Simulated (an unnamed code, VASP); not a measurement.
# One calculation of CuNi2, two programs

The input INCAR:

```
ALGO = Fast
EDIFF = 1E-7
ENCUT = 520
GGA = PE
ISIF = 2
ISMEAR = 0
ISPIN = 2
LASPH = True
LCHARG = False
LMAXMIX = 4
LORBIT = 11
LREAL = False
LWAVE = False
MAGMOM = 0 0 2 2 2 2
NBANDS = 44
NELM = 150
PREC = Accurate
SIGMA = 0.1
```

File KPOINTS:

```
k-points
0
Gamma
  6 6 2
```

File POSCAR:

```
CuNi2
1.0
    2.5161685500      0.0000000000      0.0000000000
   -1.2580842800      2.1790658900      0.0000000000
    0.0000000000      0.0000000000     11.9906175700
Cu Ni
2 4
Direct
    0.3333333300      0.6666666700      0.2500000000
    0.6666666700      0.3333333300      0.7500000000
    0.3333333300      0.6666666700      0.9166666700
    0.3333333300      0.6666666700      0.5833333300
    0.6666666700      0.3333333300      0.0833333300
    0.6666666700      0.3333333300      0.4166666700
```

Input for the unnamed code:

```yaml
crystal:
  lattice:
    - [2.51616855, 0.0, 0.0]
    - [-1.25808428, 2.17906589, 0.0]
    - [0.0, 0.0, 11.99061757]
  atoms:
    - { symbol: Cu, position: [0.33333333, 0.66666667, 0.25] }
    - { symbol: Cu, position: [0.66666667, 0.33333333, 0.75] }
    - { symbol: Ni, position: [0.33333333, 0.66666667, 0.91666667], spin: 2.0 }
    - { symbol: Ni, position: [0.33333333, 0.66666667, 0.58333333], spin: 2.0 }
    - { symbol: Ni, position: [0.66666667, 0.33333333, 0.08333333], spin: 2.0 }
    - { symbol: Ni, position: [0.66666667, 0.33333333, 0.41666667], spin: 2.0 }
basis:
  ecutwfc: 420
kpoints:
  mp_grid: { grid: [6, 6, 2] }
hamiltonian:
  xc: pbe
scf:
  occupations: { method: gaussian, width: 0.1 }
  lower_state_search: "off"
output:
  forces: true
  stress: true
  eigenvalues: true
  populations: true
magnetization:
  spin_polarized: true
```

Alike in both runs: task single point; functional PBE; k mesh 6 × 6 × 2; occupations gaussian, width 0.1 eV; collinear spin.

|  | VASP | unnamed code |
| --- | --- | --- |
| version | VASP 6.6.1 | unnamed code |
| potentials or method | VASP PAW PBE potentials, release 64 (Cu, Ni) | scalar-relativistic, plane waves, PAW |
| plane-wave cutoff (eV) | 520 | 420 |
| valence electrons in the cell | 62 | 110 |

|  | VASP | unnamed code | unnamed code less VASP |
| --- | --- | --- | --- |
| gap on the k mesh at the Fermi level (eV) | none | none | - |
| pressure (GPa) | 4.8 | 4.7 | -0.13 |
| traceless stress, the component that is largest in VASP (GPa) | 7.28 | 7.39 | +0.116 |
| rms of the force components (eV/Å) | 0.207 | 0.206 | -0.0006 |
| net moment per atom (μB) | 0.33 | 0.34 | +0.006 |
| size of the moment on the site where the two differ most (μB) | 0.50 | 0.52 | +0.026 |

Site moments also hang on the region over which each program counts them. Atom by atom the forces differ by 0.001 eV/Å (rms over components). A gap of «none» marks a metal or a gap that the smearing closes. VASP's potentials hold 62 valence electrons a cell and the unnamed code's 110, so a difference there can come from the potentials and not from the codes.

The k mesh is coarse, so the values compare programs but aren't converged.

Cost of the runs:

- unnamed code: 15 s of wall time on 1 thread of an Arm Neoverse V1, started by `dft run input.yaml --threads 1 --pin off --max-ram 2560MiB --backend cpu --events-out ev --progress --plain --runs-dir out`.

Each time is that of a single run on a shared host, so it is rough. A run may also have computed things that aren't shown. The unnamed code was a development build.
